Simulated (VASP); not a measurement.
A run of VASP 6.6.1 is set up as follows.

The input INCAR:

```
SYSTEM = Cu
ALGO     = Fast           ! electronic algorithm
EDIFF    = 1E-6           ! SCF threshold, eV
ENCUT    = 520            ! plane-wave cutoff, eV
GGA      = PS             ! functional
ISIF     = 2              ! what is computed and relaxed
ISMEAR   = 0              ! smearing method
LASPH    = .True.         ! aspherical terms in the spheres
LCHARG   = .True.         ! write CHGCAR
LELF     = .True.         ! ELF
LREAL    = .False.        ! projectors in reciprocal space
LVHAR    = .True.       
LWAVE    = .False.        ! write WAVECAR
NBANDS   = 18             ! bands
NELM     = 80             ! most SCF steps
PREC     = Accurate       ! precision mode
SIGMA    = 0.15           ! smearing width, eV
```

KPOINTS

```
k-points
0
Gamma
  24 24 12
  0 0 0
```

Contents of POSCAR:

```
Cu
1.0
    2.4580737697      0.0000000000      0.0000000000
   -1.2290368849      2.1945920917      0.0000000000
    0.0000000000      0.0000000000      4.1125710000
Cu
2
Direct
    0.3333333333      0.6666666667      0.2500000000
    0.6666666667      0.3333333333      0.7500000000
```

Potentials or basis: VASP PAW PBE potentials, release 64 (Cu).

The run is started by

```bash
$ cat potpaw_PBE.64/Cu/POTCAR > POTCAR
$ mpirun -np 1 vasp_std > vasp.out
```

(1) What does it give for the band gap on the k mesh?

(2) Estimate the pressure.

(3) Predict the largest force.

Answers

(1) zero (bands 11 and 12 overlap by 6.23 eV).

(2) 5.3 GPa.

(3) 0.063 eV/Å.

Caveat: the cell differs from its parent crystal (strain -0.0300 x Voigt [1, 0, 0, 0, 0, 0]); the cell stands under pressure; the PAW data sets were made with another functional, which shifts forces and pressure a little.

Time and hardware: the PBEsol single point behind this (2 atoms in its input) needed 6.5 min on one MPI rank of Intel Xeon 6975P-C (Granite Rapids). The host was shared, so the time is rough.
